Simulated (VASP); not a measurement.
# Sb2H (R-3m) in VASP: further runs

Sb2H is run at these levels: r2SCAN; tasks: single point.

Program: VASP 6.6.1. These are calculated values, not measurements. Logs are shortened: lines on timing, memory, paths and dates and some standing lists are left out, and cuts for length are marked.

### 1 The cell of the first run

The structure is trigonal, space group R-3m (No. 166). Conventional cell: a = 4.029 Å, b = 4.029 Å, c = 13.639 Å, α = 90.00°, β = 90.00°, γ = 120.00°. Within 3.7 Å of Sb (site symmetry 3m) lie 4 H at 2.71 to 3.15 Å and 6 Sb at 2.91 to 3.64 Å. Within 3.6 Å of H (site symmetry -3m) lie 8 Sb at 2.71 to 3.15 Å.

### 2 Single point, r2SCAN

Input file POSCAR:

```
Sb2H
1.0
    2.0146900601      1.1631818485      4.5464292541
   -2.0146900601      1.1631818485      4.5464292541
    0.0000000000     -2.3263636971      4.5464292540
Sb H
2 1
Direct
    0.2308179506      0.2308179506      0.2308179506
    0.7691820494      0.7691820494      0.7691820494
    0.0000000000      0.0000000000      0.0000000000
```

Input file INCAR.step1:

```
SYSTEM = Sb2H
PREC     = Accurate       ! precision mode
ENCUT    = 520            ! plane-wave cutoff, eV
ISMEAR   = 0              ! smearing method
SIGMA    = 0.1            ! smearing width, eV
LREAL    = .FALSE.        ! projectors in reciprocal space
LASPH    = .TRUE.         ! aspherical terms in the spheres
NELM     = 80             ! most SCF steps
NBANDS   = 12             ! bands
GGA      = PE             ! functional
ALGO     = Normal         ! electronic algorithm
EDIFF    = 1E-4           ! SCF threshold, eV
LWAVE    = .TRUE.         ! write WAVECAR
LCHARG   = .FALSE.        ! write CHGCAR
```

Input file INCAR.step2:

```
SYSTEM = Sb2H
PREC     = Accurate       ! precision mode
ENCUT    = 520            ! plane-wave cutoff, eV
EDIFF    = 1E-6           ! SCF threshold, eV
ISMEAR   = 0              ! smearing method
SIGMA    = 0.1            ! smearing width, eV
LREAL    = .FALSE.        ! projectors in reciprocal space
LASPH    = .TRUE.         ! aspherical terms in the spheres
NELM     = 80             ! most SCF steps
ALGO     = Normal         ! electronic algorithm
ISIF     = 2              ! what is computed and relaxed
LWAVE    = .FALSE.        ! write WAVECAR
LCHARG   = .FALSE.        ! write CHGCAR
METAGGA  = R2SCAN         ! meta-GGA
LMIXTAU  = .TRUE.       
NBANDS   = 12             ! bands
ISTART   = 1
```

Input file KPOINTS:

```
Automatic mesh
0
G
  12 12 12
  0 0 0
```

Potentials or basis: VASP PAW PBE potentials, release 64 (Sb, H).

Started as:

```sh
$ cat potpaw_PBE.64/Sb/POTCAR potpaw_PBE.64/H/POTCAR > POTCAR
$ cp INCAR.step1 INCAR
$ mpirun -np 1 vasp_std > vasp.out
$ cp INCAR.step2 INCAR
$ mpirun -np 1 vasp_std > vasp.out
```

OUTCAR:

```text
SYSTEM = Sb2H
   PREC = Accurate
   ENCUT = 520
   EDIFF = 1E-6
   ISMEAR = 0
   LREAL = .FALSE.
   LASPH = .TRUE.
   NELM = 80
   ISIF = 2
   METAGGA = R2SCAN
   ISTART = 1

 ion  position               nearest neighbor table
   1  0.231  0.231  0.231-   2 2.91   2 2.91   2 2.91   2 3.64   2 3.64   2 3.64
   2  0.769  0.769  0.769-   1 2.91   1 2.91   1 2.91   1 3.64   1 3.64   1 3.64
   3  0.000  0.000  0.000-

  LATTYP: Found a trigonal (rhomboedric) cell.
 ALAT       =     5.1070526739
 COS(alpha) =     0.6887525451

  Lattice vectors:

 A1 = (   2.0146900601,   1.1631818485,   4.5464292541)
 A2 = (  -2.0146900601,   1.1631818485,   4.5464292541)
 A3 = (   0.0000000000,  -2.3263636971,   4.5464292540)

Analysis of symmetry for initial positions (statically):
=====================================================================
 Subroutine PRICEL returns:
 Original cell was already a primitive cell.

 Routine SETGRP: Setting up the symmetry group for a
 trigonal (rhombohedral) supercell.

 Subroutine GETGRP returns: Found 12 space group operations
 (whereof 12 operations were pure point group operations)
 out of a pool of 12 trial point group operations.

The static configuration has the point symmetry D_3d.

Analysis of symmetry for dynamics (positions and initial velocities):
=====================================================================
 Subroutine PRICEL returns:
 Original cell was already a primitive cell.

 Routine SETGRP: Setting up the symmetry group for a
 trigonal (rhombohedral) supercell.

 Subroutine GETGRP returns: Found 12 space group operations
 (whereof 12 operations were pure point group operations)
 out of a pool of 12 trial point group operations.

The dynamic configuration has the point symmetry D_3d.

 Subroutine INISYM returns: Found 12 space group operations
 (whereof 12 operations are pure point group operations),
 and found     1 'primitive' translations

----------------------------------------------------------------------------------------

                                     Primitive cell

  volume of cell :      63.9260

  direct lattice vectors                    reciprocal lattice vectors
     2.014690060  1.163181849  4.546429254     0.248177132  0.143285134  0.073317611
    -2.014690060  1.163181849  4.546429254    -0.248177132  0.143285134  0.073317611
     0.000000000 -2.326363697  4.546429254     0.000000000 -0.286570267  0.073317611

  length of vectors
[... 96 lines left out ...]
   NUPDOWN=      -1.0000    fix difference up-down
   EMIN   =  10.00;   EMAX   =-10.00  energy-range for DOS
   EFERMI =   0.00;   METHOD = LEGACY
   ISMEAR =     0;   SIGMA  =   0.10  broadening in eV -4-tet -1-fermi 0-gaus
   EFERMI_NEDOS =   21; number of points for ismear=-14 and -15
   IALGO  =     38    algorithm
   IMIX   =      4    mixing-type and parameters
     AMIX     =   0.40;   BMIX     =  1.00
     AMIX_MAG =   1.60;   BMIX_MAG =  1.00
  volume/ion in A,a.u.               =      21.31       143.80
  Fermi-wavevector in a.u.,A,eV,Ry     =   0.910570  1.720727 11.281097  0.829137
  Thomas-Fermi vector in A             =   2.034747
   LORBIT       =      0    0 simple, 1 ext, 2 COOP (PROOUT), +10 PAW based schemes
   METAGGA = R2SCAN    functional components
   LHFCALC =     F    Hartree Fock is set to
   AEXX    =    0.0000 exact exchange contribution
   IVDW    =     0    specifies the selected vdW correction
   LEPSILON=     F    determine dielectric tensor
   LRPA    =     F    only Hartree local field effects (RPA)
 non-spin polarized calculation
 Gauss-broadening in eV      SIGMA  =   0.10
  energy-cutoff  :      520.00
  volume of cell :       63.93
 maximum number of plane-waves:      1745
 NGX is ok and might be reduce to    40

 number of electron      11.0000000 magnetization

 Free energy of the ion-electron system (eV)
  ---------------------------------------------------
  ext. energy  EPLUGINS =         0.00000000
  ---------------------------------------------------
  free energy    TOTEN  =       -52.94730894 eV

  energy without entropy =      -52.94236796  energy(sigma->0) =      -52.94483845

 E-fermi :   6.4623     XC(G=0): -10.1172

 val. band max:        6.4475696577   @ k =   0.3333   0.3333   0.0833
 cond. band min:       6.4651421320   @ k =   0.3333   0.3333   0.2500
 fundamental gap:      0.0175724743
 Fermi energy:         6.4622809653

 k-point     1 :       0.0000    0.0000    0.0000
  band No.  band energies     occupation
      1      -6.4849      2.00000
      2       0.5814      2.00000
      3       2.1245      2.00000
      4       6.0138      2.00000
      5       6.0138      2.00000
      6       7.6996      0.00000
      7       9.2590      0.00000
      8       9.4581      0.00000
      9       9.4581      0.00000
     10      12.9296      0.00000
     11      12.9296      0.00000
     12      13.2394      0.00000
[... 331 lines left out ...]
 k-point    24 :      -0.4167    0.1667   -0.0000
  band No.  band energies     occupation
      1      -3.6820      2.00000
      2      -2.6127      2.00000
      3       2.4440      2.00000
      4       3.1223      2.00000
      5       4.0489      2.00000
      6       5.4531      2.00000
      7       7.4965      0.00000
      8       9.2801      0.00000
      9      10.6277      0.00000
     10      12.9912      0.00000
     11      16.2942      0.00000
     12      16.4952      0.00000

 [... further k-points ...]

------------------------ aborting loop because EDIFF is reached ----------------------------------------

  FORCE on cell =-STRESS in cart. coord.  units (eV):
  Direction    XX          YY          ZZ          XY          YZ          ZX
  --------------------------------------------------------------------------------------
  -------------------------------------------------------------------------------------
  Total        0.0003486      0.0003486      0.0512745      0.0000000     -0.0000000      0.0000000
  in kB        0.0087368      0.0087368      1.2850934      0.0000000     -0.0000000      0.0000000
  external PRESSURE =       0.4341890 kB  Pullay stress =       0.0000000 kB

 VOLUME and BASIS-vectors are now :
 -----------------------------------------------------------------------------
  energy-cutoff  :      520.00
  volume of cell :       63.93
      direct lattice vectors                 reciprocal lattice vectors
     2.014690060  1.163181849  4.546429254     0.248177132  0.143285134  0.073317611
    -2.014690060  1.163181849  4.546429254    -0.248177132  0.143285134  0.073317611
     0.000000000 -2.326363697  4.546429254     0.000000000 -0.286570267  0.073317611

 POSITION                                       TOTAL-FORCE (eV/Angst)
 -----------------------------------------------------------------------------------
      0.00000     -0.00000      3.14819         0.000000     -0.000000      0.053894
      0.00000     -0.00000     10.49110         0.000000      0.000000     -0.053894
      0.00000      0.00000      0.00000         0.000000     -0.000000     -0.000000
 -----------------------------------------------------------------------------------
    total drift:                                0.000000     -0.000000      0.000000

  FREE ENERGIE OF THE ION-ELECTRON SYSTEM (eV)
  ---------------------------------------------------
  free  energy   TOTEN  =       -52.9473089421 eV

  energy  without entropy=      -52.9423679647  energy(sigma->0) =      -52.94483845
```

Wall time 7.4 min (1 thread of Oxide Virtual Turin-like, shared host); peak memory 0.32 GiB.

What came out:

* Free energy: -52.9473 eV
* Pressure: 0.0 GPa
* Largest force: 0.054 eV/Å
* Band gap on the k mesh: zero (an odd number of electrons rules out a gap without spin polarisation)

Forces in eV/Å, atoms in the order of the input:
```
Sb   0.000  0.000  0.054
Sb   0.000  0.000 -0.054
H    0.000  0.000  0.000
```

Stress tensor (GPa, compression positive):
```
0.00 0.00 0.00
0.00 0.00 0.00
0.00 0.00 0.13
```

Caveat: the PAW data sets were made with another functional, which shifts forces and pressure a little; spin-orbit coupling is left out, which moves the levels of the heavy elements; an odd number of electrons without spin polarisation forces a metal; a magnetic or distorted state may lie lower.

(Continued in part 2 of 2.)
